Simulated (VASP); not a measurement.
Set up this calculation in VASP 6.6.1, as the native input.

```
Task                   : single point
Functional             : PBE
Potentials or basis    : VASP PAW PBE potentials, release 64 (C_h, F_h, H_h)
Cutoff                 : 1010 eV
k mesh                 : 2 × 2 × 1
Occupations            : gaussian, width 0.02 eV
Spin                   : no spin polarisation
Dipole correction      : no
Further INCAR settings : LREAL = Auto; ALGO = Normal; EDIFF = 1e-06; NBANDS = 56; NELMDL = -8
```

The structure of HC18F lies in POSCAR:

```
HC18F
1.0
    7.3980000000      0.0000000000      0.0000000000
   -3.6990000000      6.4068560000      0.0000000000
    0.0000000000      0.0000000000     12.0000000000
C F H
18 1 1
Direct
   -0.0235699596     -0.0090442176      0.0755185833
    0.1960431143      0.1009267260      0.0753335833
   -0.0250481732      0.3223156569      0.0761460833
    0.1978712595      0.4336989937      0.0756629167
   -0.0259473332      0.6571015487      0.0754574167
    0.1983849591      0.7691978718      0.0754605000
    0.3082020368     -0.0111806789      0.0753464167
    0.5307763238      0.1001171245      0.0753655000
    0.3074363463      0.3236837226      0.0753803333
    0.5317177411      0.4358637060      0.0753445000
    0.3097516118      0.6578981953      0.0755101667
    0.5293356994      0.7675675870      0.0754787500
    0.6404241455     -0.0098435176      0.0755531667
    0.8648854053      0.1021914649      0.0759333333
    0.6429348665      0.3244758428      0.0753719167
    0.8625404743      0.4345159311      0.0756001667
    0.6415324413      0.6554809410      0.0754500000
    0.8641412314      0.7667590781      0.0754273333
    0.9463048112      0.2557872379      0.3447422500
    0.9476840759      0.2565011606      0.2665832500
```

The input as run:

INCAR

```
SYSTEM = HC18F
  PREC = Accurate
  ENCUT = 1010
  EDIFF = 1E-6
  ISMEAR = 0
  SIGMA = 0.02
  LREAL = Auto
  LASPH = .TRUE.
  NELM = 120
  ALGO = Normal
  ISIF = 2
  LWAVE = .FALSE.
  LCHARG = .FALSE.
  GGA = PE
  NBANDS = 56
  GGA_COMPAT = .FALSE.
  NELMDL = -8
```

KPOINTS

```
regular mesh
0
G
  2 2 1
  0 0 0
```

Potentials or basis: VASP PAW PBE potentials, release 64 (C_h, F_h, H_h).

The run is started by

```bash
$ cat potpaw_PBE.64/C_h/POTCAR potpaw_PBE.64/F_h/POTCAR potpaw_PBE.64/H_h/POTCAR > POTCAR
$ mpirun -np 1 vasp_std > vasp.out
```

It gave:

- Largest force: 0.019 eV/Å
- Band gap on the k mesh: 0.19 eV

Caveat: the k points lie up to 0.49 Å⁻¹ apart; there is no dipole correction, which matters where the two faces differ.

Run time: 20 min on 1 thread of AMD EPYC 7R13 Processor (Zen 3) (shared host), peak memory 1.5 GiB.
